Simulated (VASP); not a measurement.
Write the native input for VASP 6.6.1 that does the following.

```
Task                   : single point
Functional             : PBE
Potentials or basis    : VASP PAW PBE potentials, release 64 (Sr_sv, V_sv, O)
Cutoff                 : 520 eV
k mesh                 : 5 × 5 × 5
Occupations            : tetrahedron
Spin                   : collinear spin, ferromagnetic start
Starting moments       : [0.0, 2.0, 0.0, 0.0, 0.0] μB
Hubbard terms          : V d U = 6.69 eV
Dipole correction      : no
Further INCAR settings : ALGO = Normal; EDIFF = 1e-06; NBANDS = 32
```

The structure of SrVO3 lies in POSCAR:

```
SrVO3
1.0
    3.7333380000      0.0005360000      0.0045080000
    0.0005360000      3.7455430000      0.0180890000
    0.0045080000      0.0180890000      3.7333210000
Sr V O
1 1 3
Direct
    0.5065320000      0.5022970000      0.5232120000
    0.0013110000      0.0018520000      0.0054210000
    0.4917810000      0.0112630000      0.0010630000
    0.9834710000      0.5043820000      0.0084510000
    0.9879530000      0.9967660000      0.5014030000
```

The input as run:

INCAR

```
  PREC = Accurate
  ENCUT = 520
  EDIFF = 1E-6
  ISMEAR = -5
  SIGMA = 0.1
  LREAL = F
  LASPH = T
  NELM = 150
  ALGO = Normal
  ISIF = 2
  LWAVE = F
  LCHARG = T
  ISPIN = 2
  MAGMOM = 0 2 0 0 0
  LORBIT = 11
  LMAXMIX = 4
  LDAU = T
  LDAUTYPE = 2
  LDAUL = -1 2 -1
  LDAUU = 0 6.69 0
  LDAUJ = 0 0 0
  LDAUPRINT = 1
  GGA = PE
  LELF = T
  LVHAR = T
  NBANDS = 32
```

KPOINTS

```
Automatic mesh
0
Gamma
  5 5 5
```

Potentials or basis: VASP PAW PBE potentials, release 64 (Sr_sv, V_sv, O).

The run is started by

```sh
$ cat potpaw_PBE.64/Sr_sv/POTCAR potpaw_PBE.64/V_sv/POTCAR potpaw_PBE.64/O/POTCAR > POTCAR
$ mpirun -np 1 vasp_std > vasp.out
```

Results of the run:

- Pressure: 34.7 GPa
- Largest force: 0.721 eV/Å
- Band gap on the k mesh: zero (filled and empty bands overlap)
- Net moment: 1.00 μB per cell
- Site moments: Sr -0.00; V +1.17; O -0.07, -0.06 (each value once) μB
- Valence electrons inside the program's atomic spheres: Sr 8.10; V 11.67; O 5.13

Caveat: the cell stands under pressure; tetrahedron occupations give inexact forces and stress in metals.

It took 3.3 min on 1 thread of Intel(R) Xeon(R) 6975P-C (Granite Rapids), with other jobs on the host, peak memory 0.28 GiB.
